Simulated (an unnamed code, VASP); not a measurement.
# Two plane-wave programs on SnO2

The input INCAR:

```
  PREC = Accurate
  ENCUT = 520
  EDIFF = 1E-6
  ISMEAR = 0
  SIGMA = 0.05
  LREAL = False
  LASPH = True
  NELM = 60
  ALGO = Normal
  ISIF = 2
  LWAVE = False
  LCHARG = False
  GGA = PE
  NBANDS = 35
```

File KPOINTS:

```
regular mesh
0
Gamma
  6 6 8
```

The input POSCAR:

```
SnO2
1.0
    4.8265176357      0.0000000000      0.0000000000
    0.0000000000      4.8283676035      0.0000000000
    0.0000000000      0.0000000000      3.2381666599
Sn O
2 4
Direct
    0.5000000000      0.4792890666      0.5000000000
    0.0000000000      0.0000000000      0.0000000000
    0.3064962475      0.3066616298      0.0000000000
    0.8064962475      0.1933383702      0.5000000000
    0.1935037525      0.8066616298      0.5000000000
    0.6935037525      0.6933383702      0.0000000000
```

Input for the unnamed code:

```yaml
crystal:
  lattice:
    - [4.8265176357, 0.0, 0.0]
    - [0.0, 4.8283676035, 0.0]
    - [0.0, 0.0, 3.2381666599]
  atoms:
    - { symbol: Sn, position: [0.5, 0.4792890666, 0.5] }
    - { symbol: Sn, position: [0.0, 0.0, 0.0] }
    - { symbol: O, position: [0.3064962475, 0.3066616298, 0.0] }
    - { symbol: O, position: [0.8064962475, 0.1933383702, 0.5] }
    - { symbol: O, position: [0.1935037525, 0.8066616298, 0.5] }
    - { symbol: O, position: [0.6935037525, 0.6933383702, 0.0] }
basis:
  ecutwfc: 420
kpoints:
  mp_grid: { grid: [6, 6, 8] }
hamiltonian:
  xc: pbe
scf:
  occupations: { method: gaussian, width: 0.05 }
output:
  forces: true
  stress: true
  eigenvalues: true
```

Alike in both runs: task single point; functional PBE; k mesh 6 × 6 × 8; occupations gaussian, width 0.05 eV; no spin polarisation.

```csv
,VASP,unnamed code
version,VASP 6.6.1,unnamed code
potentials or method,"VASP PAW PBE potentials, release 64 (Sn_d, O)","scalar-relativistic, plane waves, PAW"
plane-wave cutoff (eV),520,420
valence electrons in the cell,52,52
```

```tsv
	VASP	unnamed code	unnamed code less VASP
gap on the k mesh at the Fermi level (eV)	0.57	0.59	+0.013
least direct gap on the mesh (eV)	0.57	0.59	+0.013
pressure (GPa)	1.1	0.5	-0.57
traceless stress, the component that is largest in VASP (GPa)	-0.63	-0.53	+0.109
rms of the force components (eV/Å)	0.586	0.578	-0.0080
```

Atom by atom the forces differ by 0.013 eV/Å (rms over components). The functional is the same, so the differences come from potentials, cutoffs and numerics.

Cost of the runs:

- unnamed code: 23 s of wall time on 1 thread of an Arm Neoverse V2, started by `dft run input.yaml --threads 1 --pin off --max-ram 2560MiB --backend cpu --events-out ev --progress --plain --runs-dir out`.

Each time is that of a single run on a shared host, so it is rough. A time includes anything else that the run computed. The unnamed code was a development build.
